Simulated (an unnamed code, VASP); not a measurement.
Ti in VASP and in the unnamed code

```
Ti
1.0
     0.00000    2.13501    2.13501
     2.13501    0.00000    2.13501
     2.13501    2.13501    0.00000
Ti
1
Cartesian
  0.0000 0.0000 0.0000
```

Alike in both runs: task single point; functional PBE; k mesh 20 × 20 × 20; occupations gaussian, width 0.15 eV; no spin polarisation.

|  | VASP | unnamed code |
| --- | --- | --- |
| version | VASP 6.6.1 | unnamed code |
| potentials or method | VASP PAW PBE potentials, release 64 (Ti_sv) | scalar-relativistic, plane waves, PAW |
| plane-wave cutoff (eV) | 520 | 520 |
| valence electrons in the cell | 12 | 12 |

The unnamed code gave:

* gap on the k mesh at the Fermi level (eV): none
* pressure (GPa): -9.9

Q: Estimate VASP's values.

A: gap on the k mesh at the Fermi level (eV): none; pressure (GPa): -10.0.

A gap of «none» marks a metal or a gap that the smearing closes. With one functional, cell and mesh, what is left measures potentials, basis and numerics.

Time and hardware:

|  | VASP | unnamed code |
| --- | --- | --- |
| wall time | not given | 7 s |
| run on | 1 core | 1 thread |
| processor | AMD EPYC 9R45 (Zen 5) | Arm Neoverse N1 |
| launch command | `mpirun -np 1 vasp_std > vasp.out` | `dft run input.yaml --threads 1 --pin off --max-ram 2048MiB --backend cpu --events-out ev --progress --plain --runs-dir out` |

Each time is that of a single run on a shared host, so it is rough. A run may also have computed things that aren't shown. The unnamed code was a development build.
